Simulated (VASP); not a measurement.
# GaPH2 in VASP: notebook

Runs on GaPH2. Level: PBE+D3(BJ). Tasks: single point.

Everything below comes from runs of VASP 6.6.1. Logs are shortened: lines on timing, memory, paths and dates and some standing lists are left out, and cuts for length are marked.

## Step 1: The cell of the first run

The cell holds a slab with vacuum, 4 atoms: a = 3.740 Å, b = 3.740 Å, c = 20.673 Å, α = 90.00°, β = 90.00°, γ = 120.00°.

## Step 2: Single point, PBE+D3(BJ)

Contents of INCAR:

```
PREC = Accurate ; ENCUT = 400
EDIFF = 1E-6 ; ISMEAR = 0
SIGMA = 0.05 ; LREAL = F
LASPH = T ; NELM = 120
ALGO = Normal ; ISIF = 2
LWAVE = F ; LCHARG = F
LDIPOL = T ; IDIPOL = 3
DIPOL = 0.5 0.5 0.498 ; GGA = PE
IVDW = 12 ; NBANDS = 18
GGA_COMPAT = F ; NELMDL = -8
```

Contents of KPOINTS:

```
Automatic mesh
0
Gamma
  12 12 1
```

Contents of POSCAR:

```
GaPH2
1.0
    3.7395700000      0.0000000000      0.0000000000
   -1.8697850000      3.2385626200      0.0000000000
    0.0000000000      0.0000000000     20.6733335082
Ga P H
1 1 2
Direct
    0.3333333300      0.6666666700      0.5148339218
    0.6666666700      0.3333333300      0.4779103515
    0.3333333300      0.6666666700      0.5888423124
    0.6666666700      0.3333333300      0.4111576876
```

Potentials or basis: VASP PAW PBE potentials, release 64 (Ga_d, P, H).

Command:

```sh
cat potpaw_PBE.64/Ga_d/POTCAR potpaw_PBE.64/P/POTCAR potpaw_PBE.64/H/POTCAR > POTCAR
mpirun -np 1 vasp_std > vasp.out
```

OUTCAR:

```text
PREC = Accurate
   ENCUT = 400
   EDIFF = 1E-6
   ISMEAR = 0
   LREAL = F
   LASPH = T
   NELM = 120
   ISIF = 2
   GGA = PE
   IVDW = 12
   NELMDL = -8
 IVDW          = 12

 ion  position               nearest neighbor table
   1  0.333  0.667  0.515-   3 1.53   2 2.29   2 2.29   2 2.29
   2  0.667  0.333  0.478-   4 1.38   1 2.29   1 2.29   1 2.29
   3  0.333  0.667  0.589-   1 1.53
   4  0.667  0.333  0.411-   2 1.38

  LATTYP: Found a hexagonal cell.
 ALAT       =     3.7395700000
 C/A-ratio  =     5.5282648829

  Lattice vectors:

 A1 = (   3.7395700000,   0.0000000000,   0.0000000000)
 A2 = (  -1.8697850000,   3.2385626200,   0.0000000000)
 A3 = (   0.0000000000,   0.0000000000,  20.6733335082)

Analysis of symmetry for initial positions (statically):
=====================================================================
 Subroutine PRICEL returns:
 Original cell was already a primitive cell.

 Routine SETGRP: Setting up the symmetry group for a
 hexagonal supercell.

 Subroutine GETGRP returns: Found  6 space group operations
 (whereof  6 operations were pure point group operations)
 out of a pool of 24 trial point group operations.

The static configuration has the point symmetry C_3v.

Analysis of symmetry for dynamics (positions and initial velocities):
=====================================================================
 Subroutine PRICEL returns:
 Original cell was already a primitive cell.

 Routine SETGRP: Setting up the symmetry group for a
 hexagonal supercell.

 Subroutine GETGRP returns: Found  6 space group operations
 (whereof  6 operations were pure point group operations)
 out of a pool of 24 trial point group operations.

The dynamic configuration has the point symmetry C_3v.

 Subroutine INISYM returns: Found  6 space group operations
 (whereof  6 operations are pure point group operations),
 and found     1 'primitive' translations

----------------------------------------------------------------------------------------

                                     Primitive cell

  volume of cell :     250.3713

  direct lattice vectors                    reciprocal lattice vectors
     3.739570000  0.000000000  0.000000000     0.267410424  0.154389480  0.000000000
    -1.869785000  3.238562620  0.000000000     0.000000000  0.308778961  0.000000000
     0.000000000  0.000000000 20.673333508     0.000000000  0.000000000  0.048371493

  length of vectors
     3.739570000  3.739570001 20.673333508     0.308778961  0.308778961  0.048371493

  position of ions in fractional coordinates (direct lattice)
     0.333333330  0.666666670  0.514833922
     0.666666670  0.333333330  0.477910352
     0.333333330  0.666666670  0.588842312
     0.666666670  0.333333330  0.411157688

  ion indices of the primitive-cell ions
   primitive index   ion index
                 1           1
                 2           2
                 3           3
                 4           4

----------------------------------------------------------------------------------------

 KPOINTS: Automatic mesh

Automatic generation of k-mesh.
 Grid dimensions read from file:
 generate k-points for:   12   12    1

 Generating k-lattice:

  Cartesian coordinates                     Fractional coordinates (reciprocal lattice)
     0.022284202  0.012865790  0.000000000     0.083333333 -0.000000000  0.000000000
     0.000000000  0.025731580  0.000000000     0.000000000  0.083333333  0.000000000
     0.000000000  0.000000000  0.048371493     0.000000000  0.000000000  1.000000000

  Length of vectors
     0.025731580  0.025731580  0.048371493

  Shift w.r.t. Gamma in fractional coordinates (k-lattice)
     0.000000000  0.000000000  0.000000000

 Subroutine IBZKPT returns following result:
 ===========================================

 Found     19 irreducible k-points:

 Following reciprocal coordinates:
            Coordinates               Weight
  0.000000  0.000000  0.000000      1.000000
  0.083333  0.000000  0.000000      6.000000
  0.166667  0.000000  0.000000      6.000000
  0.250000  0.000000  0.000000      6.000000
  0.333333  0.000000  0.000000      6.000000
  0.416667  0.000000  0.000000      6.000000
[... 11 lines left out ...]
  0.333333  0.250000  0.000000     12.000000
  0.333333  0.333333  0.000000      2.000000
   k-points           NKPTS =     19   k-points in BZ     NKDIM =     19   number of bands    NBANDS=     18
   number of dos      NEDOS =    301   number of ions     NIONS =      4
   total plane-waves  NPLWV =  80640
   dimension x,y,z NGX =    24 NGY =   24 NGZ =  140
   dimension x,y,z NGXF=    48 NGYF=   48 NGZF=  280
   ions per type =               1   1   2
   NGX,Y,Z   is equivalent  to a cutoff of  10.67, 10.67, 11.26 a.u.
   NGXF,Y,Z  is equivalent  to a cutoff of  21.34, 21.34, 22.52 a.u.
 SYSTEM =  unknown system
   PREC   = accura    normal or accurate (medium, high low for compatibility)
   ISTART =      0    job   : 0-new  1-cont  2-samecut
   ICHARG =      2    charge: 1-file 2-atom 10-const
   ISPIN  =      1    spin polarized calculation?
   LNONCOLLINEAR =      F non collinear calculations
   LSORBIT =      F    spin-orbit coupling
   LASPH  =      T    aspherical Exc in radial PAW
   ENCUT  =  400.0 eV  29.40 Ry    5.42 a.u.   6.10  6.10 33.71*2*pi/ulx,y,z
   NELM   =    120;   NELMIN=  2; NELMDL= -8     # of ELM steps
   EDIFF  = 0.1E-05   stopping-criterion for ELM
   LREAL  =      F    real-space projection
   EDIFFG = 0.1E-04   stopping-criterion for IOM
   NSW    =      0    number of steps for IOM
   IBRION =     -1    ionic relax: 0-MD 1-quasi-New 2-CG
   NFREE  =      0    steps in history (QN), initial steepest desc. (CG)
   ISIF   =      2    stress and relaxation
   ISYM   =      2    0-nonsym 1-usesym 2-fastsym
   POTIM  = 0.5000    time-step for ionic-motion
   TEBEG  =    0.0;   TEEND  =   0.0 temperature during run
   PSTRESS=    0.0 pullay stress
   NELECT =      20.0000    total number of electrons
   NUPDOWN=      -1.0000    fix difference up-down
   EMIN   =  10.00;   EMAX   =-10.00  energy-range for DOS
   EFERMI =   0.00;   METHOD = LEGACY
   ISMEAR =     0;   SIGMA  =   0.05  broadening in eV -4-tet -1-fermi 0-gaus
   EFERMI_NEDOS =   21; number of points for ismear=-14 and -15
   IALGO  =     38    algorithm
   IMIX   =      4    mixing-type and parameters
     AMIX     =   0.40;   BMIX     =  1.00
     AMIX_MAG =   1.60;   BMIX_MAG =  1.00
  volume/ion in A,a.u.               =      62.59       422.40
  Fermi-wavevector in a.u.,A,eV,Ry     =   0.705056  1.332362  6.763501  0.497103
  Thomas-Fermi vector in A             =   1.790464
   LORBIT       =      0    0 simple, 1 ext, 2 COOP (PROOUT), +10 PAW based schemes
   GGA     = PE    functional components
   LHFCALC =     F    Hartree Fock is set to
   AEXX    =    0.0000 exact exchange contribution
   IVDW    =    12    specifies the selected vdW correction
   LEPSILON=     F    determine dielectric tensor
   LRPA    =     F    only Hartree local field effects (RPA)
 non-spin polarized calculation
 Gauss-broadening in eV      SIGMA  =   0.05
  energy-cutoff  :      400.00
  volume of cell :      250.37
 maximum number of plane-waves:      4590
   NGX = 13   NGY = 13   NGZ = 67

 dipolmoment           0.000000      0.000000     -0.000002 electrons x Angstroem

 number of electron      20.0000011 magnetization

 dipolmoment           0.000000      0.000000      0.119284 electrons x Angstroem

 Free energy of the ion-electron system (eV)
  ---------------------------------------------------
  ext. energy  EPLUGINS =         0.00000000
  ---------------------------------------------------
  free energy    TOTEN  =       -15.29260912 eV

  energy without entropy =      -15.29260912  energy(sigma->0) =      -15.29260912

 E-fermi :  -3.3427     XC(G=0):  -2.4930

 val. band max:       -3.6143947034   @ k =   0.0000   0.0000   0.0000
 cond. band min:      -0.7623915623   @ k =   0.0000   0.0000   0.0000
 fundamental gap:      2.8520031411
 Fermi energy:        -3.3426646650

 k-point     1 :       0.0000    0.0000    0.0000
  band No.  band energies     occupation
      1     -17.4754      2.00000
      2     -17.4466      2.00000
      3     -17.4466      2.00000
      4     -17.2687      2.00000
      5     -17.2687      2.00000
      6     -15.5343      2.00000
[... 10 lines left out ...]
     17       2.4164      0.00000
     18       3.6600      0.00000

 k-point     2 :       0.0833    0.0000    0.0000
  band No.  band energies     occupation
      1     -17.4884      2.00000
      2     -17.4425      2.00000
      3     -17.4359      2.00000
      4     -17.2721      2.00000
      5     -17.2690      2.00000
      6     -15.4574      2.00000
[... 10 lines left out ...]
     17       2.5154      0.00000
     18       3.7042      0.00000

 k-point     3 :       0.1667    0.0000    0.0000
  band No.  band energies     occupation
      1     -17.5121      2.00000
      2     -17.4312      2.00000
      3     -17.4184      2.00000
      4     -17.2806      2.00000
      5     -17.2697      2.00000
      6     -15.2343      2.00000
[... 10 lines left out ...]
     17       2.8054      0.00000
     18       3.5833      0.00000

 k-point     4 :       0.2500    0.0000    0.0000
  band No.  band energies     occupation
      1     -17.5376      2.00000
      2     -17.4157      2.00000
      3     -17.4013      2.00000
      4     -17.2906      2.00000
      5     -17.2704      2.00000
      6     -14.8889      2.00000
[... 270 lines left out ...]
      4     -17.2986      2.00000
      5     -17.2790      2.00000
      6     -13.9670      2.00000
[... 10 lines left out ...]
     17       4.1517      0.00000
     18       4.8390      0.00000

 k-point    18 :       0.3333    0.2500    0.0000
  band No.  band energies     occupation
      1     -17.5718      2.00000
      2     -17.3937      2.00000
      3     -17.3749      2.00000
      4     -17.2971      2.00000
      5     -17.2829      2.00000
      6     -13.7377      2.00000
[... 10 lines left out ...]
     17       5.0028      0.00000
     18       5.3396      0.00000

 k-point    19 :       0.3333    0.3333    0.0000
  band No.  band energies     occupation
      1     -17.5716      2.00000
      2     -17.3922      2.00000
      3     -17.3759      2.00000
      4     -17.2911      2.00000
      5     -17.2897      2.00000
      6     -13.6524      2.00000
[... 10 lines left out ...]
     17       5.2283      0.00000
     18       5.4788      0.00000

------------------------ aborting loop because EDIFF is reached ----------------------------------------

 vacuum level on the upper side and lower side of the slab       (xc-potential included)         0.684        -1.039

 Edisp (eV)   -0.39264

 E8    (eV) :    -0.1611

  FORCE on cell =-STRESS in cart. coord.  units (eV):
  Direction    XX          YY          ZZ          XY          YZ          ZX
  --------------------------------------------------------------------------------------
  -------------------------------------------------------------------------------------
  Total       2.26792     2.26792     2.16230     0.00000    -0.00000     0.00000
  in kB      14.51291    14.51291    13.83702     0.00000    -0.00000     0.00000
  external pressure =       14.29 kB  Pullay stress =        0.00 kB

 VOLUME and BASIS-vectors are now :
 -----------------------------------------------------------------------------
  energy-cutoff  :      400.00
  volume of cell :      250.37
      direct lattice vectors                 reciprocal lattice vectors
     3.739570000  0.000000000  0.000000000     0.267410424  0.154389480  0.000000000
    -1.869785000  3.238562620  0.000000000     0.000000000  0.308778961  0.000000000
     0.000000000  0.000000000 20.673333508     0.000000000  0.000000000  0.048371493

 POSITION                                       TOTAL-FORCE (eV/Angst)
 -----------------------------------------------------------------------------------
     -0.00000      2.15904     10.64333         0.000000      0.000000      0.298055
      1.86979      1.07952      9.88000        -0.000000     -0.000000      0.248271
     -0.00000      2.15904     12.17333        -0.000000     -0.000000      0.363974
      1.86979      1.07952      8.50000        -0.000000     -0.000000     -0.910301
 -----------------------------------------------------------------------------------
    total drift:                                0.000005     -0.000004      0.002687

  FREE ENERGIE OF THE ION-ELECTRON SYSTEM (eV)
  ---------------------------------------------------
  free  energy   TOTEN  =       -15.6852443868 eV

  energy  without entropy=      -15.6852443868  energy(sigma->0) =      -15.68524439

 vacuum level on the upper side and lower side of the slab         2.400         0.631
```

Wall time 74 s (1 thread of Intel Xeon Platinum 8375C at 2.90GHz (Ice Lake), shared host); peak memory 0.3 GiB.

What came out:

```yaml
Free_energy: -15.6852 eV
Largest_force: 0.910 eV/Å
Band_gap_on_the_k_mesh: 2.85 eV
Dispersion_energy_per_atom: -0.098 eV
```

Forces in eV/Å, atoms in the order of the input:
```
Ga   0.000  0.000  0.298
P    0.000  0.000  0.248
H    0.000  0.000  0.364
H    0.000  0.000 -0.910
```

## Step 3: Single point, PBE+D3(BJ)

This run uses another cell than the first one.

Contents of INCAR:

```
ALGO = Normal
DIPOL = 0.5 0.5 0.498
EDIFF = 1E-6
ENCUT = 400
GGA = PE
GGA_COMPAT = F
IDIPOL = 3
ISIF = 2
ISMEAR = 0
IVDW = 12
LASPH = T
LCHARG = F
LDIPOL = T
LREAL = F
LWAVE = F
NBANDS = 18
NELM = 120
NELMDL = -8
PREC = Accurate
SIGMA = 0.05
```

Contents of KPOINTS:

```
k-points
0
Gamma
  12 12 1
```

Contents of POSCAR:

```
GaPH2
1.0
    3.8764405292      0.0000000000      0.0000000000
   -1.9382202646      3.3570959746      0.0000000000
    0.0000000000      0.0000000000     20.6733335082
Ga P H
1 1 2
Direct
    0.3333333333      0.6666666667      0.5155172976
    0.6666666667      0.3333333333      0.4775869091
    0.3333333333      0.6666666667      0.5908118574
    0.6666666667      0.3333333333      0.4088282092
```

Potentials or basis: VASP PAW PBE potentials, release 64 (Ga_d, P, H).

Command:

```sh
cat potpaw_PBE.64/Ga_d/POTCAR potpaw_PBE.64/P/POTCAR potpaw_PBE.64/H/POTCAR > POTCAR
mpirun -np 1 vasp_std > vasp.out
```

OUTCAR:

```text
EDIFF = 1E-6
   ENCUT = 400
   GGA = PE
   ISIF = 2
   ISMEAR = 0
   IVDW = 12
   LASPH = T
   LREAL = F
   NELM = 120
   NELMDL = -8
   PREC = Accurate
 IVDW          = 12

 ion  position               nearest neighbor table
   1  0.333  0.667  0.516-   3 1.56   2 2.37   2 2.37   2 2.37
   2  0.667  0.333  0.478-   4 1.42   1 2.37   1 2.37   1 2.37
   3  0.333  0.667  0.591-   1 1.56
   4  0.667  0.333  0.409-   2 1.42

  LATTYP: Found a hexagonal cell.
 ALAT       =     3.8764405292
 C/A-ratio  =     5.3330712422

  Lattice vectors:

 A1 = (   3.8764405292,   0.0000000000,   0.0000000000)
 A2 = (  -1.9382202646,   3.3570959746,   0.0000000000)
 A3 = (   0.0000000000,   0.0000000000,  20.6733335082)

Analysis of symmetry for initial positions (statically):
=====================================================================
 Subroutine PRICEL returns:
 Original cell was already a primitive cell.

 Routine SETGRP: Setting up the symmetry group for a
 hexagonal supercell.

 Subroutine GETGRP returns: Found  6 space group operations
 (whereof  6 operations were pure point group operations)
[... 173 lines left out ...]

 k-point     1 :       0.0000    0.0000    0.0000
  band No.  band energies     occupation
      1     -17.5669      2.00000
      2     -17.5585      2.00000
      3     -17.5585      2.00000
      4     -17.4119      2.00000
      5     -17.4119      2.00000
      6     -15.1798      2.00000
[... 376 lines left out ...]
      5     -17.4275      2.00000
      6     -13.6142      2.00000
[... 10 lines left out ...]
     17       4.8855      0.00000
     18       4.9564      0.00000

------------------------ aborting loop because EDIFF is reached ----------------------------------------

 vacuum level on the upper side and lower side of the slab       (xc-potential included)         0.613        -0.925

 Edisp (eV)   -0.35943

 E8    (eV) :    -0.1474

  FORCE on cell =-STRESS in cart. coord.  units (eV):
  Direction    XX          YY          ZZ          XY          YZ          ZX
  --------------------------------------------------------------------------------------
  -------------------------------------------------------------------------------------
  Total      -0.15927    -0.15927    -0.20339    -0.00000     0.00000     0.00000
  in kB      -0.94848    -0.94848    -1.21126    -0.00000     0.00000     0.00000
  external pressure =       -1.04 kB  Pullay stress =        0.00 kB

 VOLUME and BASIS-vectors are now :
 -----------------------------------------------------------------------------
  energy-cutoff  :      400.00
  volume of cell :      269.03
      direct lattice vectors                 reciprocal lattice vectors
     3.876440529  0.000000000  0.000000000     0.257968616  0.148938250  0.000000000
    -1.938220265  3.357095975  0.000000000     0.000000000  0.297876500  0.000000000
     0.000000000  0.000000000 20.673333508     0.000000000  0.000000000  0.048371493

 POSITION                                       TOTAL-FORCE (eV/Angst)
 -----------------------------------------------------------------------------------
     -0.00000      2.23806     10.65746         0.000000     -0.000000      0.019215
      1.93822      1.11903      9.87331        -0.000000      0.000000     -0.016979
     -0.00000      2.23806     12.21405        -0.000000      0.000000     -0.018190
      1.93822      1.11903      8.45184        -0.000000      0.000000      0.015954
 -----------------------------------------------------------------------------------
    total drift:                               -0.000002      0.000001      0.001042

  FREE ENERGIE OF THE ION-ELECTRON SYSTEM (eV)
  ---------------------------------------------------
  free  energy   TOTEN  =       -15.7986656985 eV

  energy  without entropy=      -15.7986656985  energy(sigma->0) =      -15.79866570

 vacuum level on the upper side and lower side of the slab         2.221         0.642
```

stdout:

```text
POSCAR found type information on POSCAR GaP H
 POSCAR found :  3 types and       4 ions
 scaLAPACK will be used
 LDA part: xc-table for (Slater+PW92), standard interpolation
 POSCAR, INCAR and KPOINTS ok, starting setup
 FFT: planning ... GRIDC
 FFT: planning ... GRID_SOFT
 FFT: planning ... GRID
 WAVECAR not read
 entering main loop
```

Run time: 98 s. Hardware: 1 thread of Intel Xeon Platinum 8375C at 2.90GHz (Ice Lake), shared host; peak memory 0.35 GiB.

Results:

```
Free energy                : -15.7987 eV
Largest force              : 0.019 eV/Å
Band gap on the k mesh     : 2.49 eV
Dispersion energy per atom : -0.090 eV
```

Forces on the atoms (eV/Å):
```
Ga   0.000  0.000  0.019
P    0.000  0.000 -0.017
H    0.000  0.000 -0.018
H    0.000  0.000  0.016
```

Levels at points of the mesh, in eV from the valence-band top:
```
           k point  band 6  band 7  band 8  band 9  band 10  band 11  band 12  band 13  band 14  band 15
(0.00, 0.00, 0.00)  -11.32   -5.90   -1.99    0.00     0.00     2.49     3.79     5.01     5.23     5.23
(0.50, 0.00, 0.00)   -9.98   -6.06   -4.11   -1.81    -1.32     3.02     4.26     5.16     7.07     7.24
```
